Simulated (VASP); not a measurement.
# RePd3 (Pm-3m) in VASP: notebook, part 2 of 2

VASP 6.6.1. Earlier steps stand in the parts before.

### Step 3. Relaxation of volume and atoms at fixed shape, LDA

This run uses another cell than the first one, of 14.72 Å³/atom.

The input, INCAR:

```
SYSTEM = RePd3
PREC = Accurate ; ENCUT = 600
EDIFF = 1E-7 ; ISMEAR = 1
SIGMA = 0.05 ; LREAL = .FALSE.
LASPH = .TRUE. ; NELM = 120
ALGO = Normal ; ISIF = 8
LWAVE = .FALSE. ; LCHARG = .FALSE.
GGA = CA ; IBRION = 2
NSW = 60 ; EDIFFG = -0.01
GGA_COMPAT = .FALSE. ; NELMIN = 4
```

The input, KPOINTS:

```
regular mesh
0
G
  5 5 5
  0 0 0
```

The input, POSCAR:

```
RePd3
1.0
    3.8900000000      0.0000000000      0.0000000000
    0.0000000000      3.8900000000      0.0000000000
    0.0000000000      0.0000000000      3.8900000000
Re Pd
1 3
Direct
    0.0000000000      0.0000000000      0.0000000000
    0.0000000000      0.5000000000      0.5000000000
    0.5000000000      0.0000000000      0.5000000000
    0.5000000000      0.5000000000      0.0000000000
```

Potentials or basis: VASP PAW LDA potentials, release 64 (Re, Pd).

Launch:

```
> cat potpaw_LDA.64/Re/POTCAR potpaw_LDA.64/Pd/POTCAR > POTCAR
> mpirun -np 1 vasp_std > vasp.out
```

OUTCAR:

```text
SYSTEM = RePd3
   PREC = Accurate
   ENCUT = 600
   EDIFF = 1E-7
   ISMEAR = 1
   LREAL = .FALSE.
   LASPH = .TRUE.
   NELM = 120
   ISIF = 8
   GGA = CA
   IBRION = 2
   NSW = 60
   EDIFFG = -0.01
   NELMIN = 4

 ion  position               nearest neighbor table
   1  0.000  0.000  0.000-   2 2.75   3 2.75   4 2.75   2 2.75   3 2.75   2 2.75   4 2.75   2 2.75
                             3 2.75   4 2.75   3 2.75   4 2.75
   2  0.000  0.500  0.500-   1 2.75   3 2.75   4 2.75   1 2.75   4 2.75   1 2.75   3 2.75   1 2.75
                             3 2.75   4 2.75   4 2.75   3 2.75
   3  0.500  0.000  0.500-   1 2.75   2 2.75   4 2.75   1 2.75   4 2.75   2 2.75   4 2.75   4 2.75
                             1 2.75   2 2.75   1 2.75   2 2.75
   4  0.500  0.500  0.000-   1 2.75   2 2.75   3 2.75   2 2.75   3 2.75   1 2.75   3 2.75   3 2.75
                             1 2.75   2 2.75   2 2.75   1 2.75

  LATTYP: Found a simple cubic cell.
 ALAT       =     3.8900000000

  Lattice vectors:

 A1 = (   3.8900000000,   0.0000000000,   0.0000000000)
 A2 = (   0.0000000000,   3.8900000000,   0.0000000000)
 A3 = (   0.0000000000,   0.0000000000,   3.8900000000)

Analysis of symmetry for initial positions (statically):
=====================================================================
 Subroutine PRICEL returns:
 Original cell was already a primitive cell.

 Routine SETGRP: Setting up the symmetry group for a
 simple cubic supercell.

 Subroutine GETGRP returns: Found 48 space group operations
 (whereof 48 operations were pure point group operations)
 out of a pool of 48 trial point group operations.

The static configuration has the point symmetry O_h .

Analysis of symmetry for dynamics (positions and initial velocities):
=====================================================================
 Subroutine PRICEL returns:
 Original cell was already a primitive cell.

 Routine SETGRP: Setting up the symmetry group for a
 simple cubic supercell.

 Subroutine GETGRP returns: Found 48 space group operations
 (whereof 48 operations were pure point group operations)
 out of a pool of 48 trial point group operations.

The dynamic configuration has the point symmetry O_h .

 Subroutine INISYM returns: Found 48 space group operations
 (whereof 48 operations are pure point group operations),
 and found     1 'primitive' translations

[... 90 lines left out ...]
   ISYM   =      2    0-nonsym 1-usesym 2-fastsym
   POTIM  = 0.5000    time-step for ionic-motion
   TEBEG  =    0.0;   TEEND  =   0.0 temperature during run
   PSTRESS=    0.0 pullay stress
   NELECT =      37.0000    total number of electrons
   NUPDOWN=      -1.0000    fix difference up-down
   EMIN   =  10.00;   EMAX   =-10.00  energy-range for DOS
   EFERMI =   0.00;   METHOD = LEGACY
   ISMEAR =     1;   SIGMA  =   0.05  broadening in eV -4-tet -1-fermi 0-gaus
   EFERMI_NEDOS =   21; number of points for ismear=-14 and -15
   IALGO  =     38    algorithm
   IMIX   =      4    mixing-type and parameters
     AMIX     =   0.40;   BMIX     =  1.00
     AMIX_MAG =   1.60;   BMIX_MAG =  1.00
  volume/ion in A,a.u.               =      14.72        99.31
  Fermi-wavevector in a.u.,A,eV,Ry     =   1.402359  2.650074 26.757355  1.966610
  Thomas-Fermi vector in A             =   2.525128
   LORBIT       =      0    0 simple, 1 ext, 2 COOP (PROOUT), +10 PAW based schemes
   GGA     = CA    functional components
   LHFCALC =     F    Hartree Fock is set to
   AEXX    =    0.0000 exact exchange contribution
   IVDW    =     0    specifies the selected vdW correction
   LEPSILON=     F    determine dielectric tensor
   LRPA    =     F    only Hartree local field effects (RPA)
 conjugate gradient relaxation of ions
 non-spin polarized calculation
 Methfessel and Paxton  Order N= 1 SIGMA  =   0.05
  energy-cutoff  :      600.00
  volume of cell :       58.86
 maximum number of plane-waves:      1973
 NGX is ok and might be reduce to    32

--------------------------------------- Ionic step        1  -------------------------------------------

 number of electron      37.0000009 magnetization

 Free energy of the ion-electron system (eV)
  ---------------------------------------------------
  ext. energy  EPLUGINS =         0.00000000
  ---------------------------------------------------
  free energy    TOTEN  =       -32.20278264 eV

  energy without entropy =      -32.20025545  energy(sigma->0) =      -32.20194024

 E-fermi :   9.8966     XC(G=0): -13.6337

 val. band max:        9.8869277516   @ k =   0.4000   0.0000   0.0000
 cond. band min:       9.9124791216   @ k =   0.4000   0.4000   0.4000
 fundamental gap:      0.0255513700
 Fermi energy:         9.8965753585

 k-point     1 :       0.0000    0.0000    0.0000
  band No.  band energies     occupation
      1       1.2419      2.00000
      2       3.4077      2.00000
      3       3.4077      2.00000
      4       3.5480      2.00000
      5       3.8321      2.00000
      6       3.8321      2.00000
[... 352 lines left out ...]
--------------------------------------- Ionic step        4  -------------------------------------------

 number of electron      36.9999989 magnetization

 Free energy of the ion-electron system (eV)
  ---------------------------------------------------
  ext. energy  EPLUGINS =         0.00000000
  ---------------------------------------------------
  free energy    TOTEN  =       -32.28968365 eV

  energy without entropy =      -32.28784101  energy(sigma->0) =      -32.28906944

 E-fermi :  10.6265     XC(G=0): -13.8883

 val. band max:       10.6065362295   @ k =   0.4000   0.0000   0.0000
 cond. band min:      10.6411334840   @ k =   0.4000   0.4000   0.4000
 fundamental gap:      0.0345972545
 Fermi energy:        10.6264768925

 k-point     1 :       0.0000    0.0000    0.0000
  band No.  band energies     occupation
      1       1.6217      2.00000
      2       3.7282      2.00000
      3       3.7282      2.00000
      4       3.8702      2.00000
      5       4.1756      2.00000
      6       4.1756      2.00000
[... 270 lines left out ...]
  FREE ENERGIE OF THE ION-ELECTRON SYSTEM (eV)
  ---------------------------------------------------
  free  energy   TOTEN  =       -32.2896836483 eV

  energy  without entropy=      -32.2878410121  energy(sigma->0) =      -32.28906944

 reached required accuracy - stopping structural energy minimisation
```

Run time: 41 s. Hardware: 1 thread of Intel Xeon 8481C, shared host; peak memory 0.17 GiB.

Results:

```yaml
Free_energy: -32.2897 eV
Relaxed_volume: 14.10 Å³/atom
Relaxed_cell: a = 3.835 Å, b = 3.835 Å, c = 3.835 Å, α = 90.00°, β = 90.00°, γ = 90.00°
Space_group_after_relaxing_to_0.1_Å: Pm-3m (No. 221)
Energy_gained_by_relaxing: 21.7 meV/atom
Ionic_steps: 4
Pressure_after_relaxing: -0.1 GPa
Band_gap_on_the_k_mesh: zero (an odd number of electrons rules out a gap without spin polarisation)
```

Step by step:
| step | energy change (eV) | largest force (eV/Å) | pressure (GPa) | volume (Å³) |
| --- | --- | --- | --- | --- |
| 1 | 0.0000 | 0.0000 | -10.75 | 58.86 |
| 2 | 0.4989 | 0.0000 | 37.60 | 50.85 |
| 3 | -0.0868 | 0.0000 | -0.45 | 56.48 |
| 4 | -0.0869 | 0.0000 | -0.08 | 56.40 |

Final structure:
```xyz
4
Lattice="3.8350 0.0000 0.0000 0.0000 3.8350 0.0000 0.0000 0.0000 3.8350" Properties=species:S:1:pos:R:3 pbc="T T T"
Re    0.0000    0.0000    0.0000
Pd    0.0000    1.9175    1.9175
Pd    1.9175    0.0000    1.9175
Pd    1.9175    1.9175    0.0000
```

Levels at points of the mesh, in eV from the Fermi level:
```csv
k point,band 15,band 16,band 17,band 18,band 19,band 20,band 21,band 22
"(0.00, 0.00, 0.00)",-0.57,-0.57,1.05,1.05,2.08,2.08,2.08,2.49
```

Caveat: spin-orbit coupling is left out, which moves the levels of the heavy elements.

The gap in the log of VASP goes by the Fermi energy; the results here count the filled bands.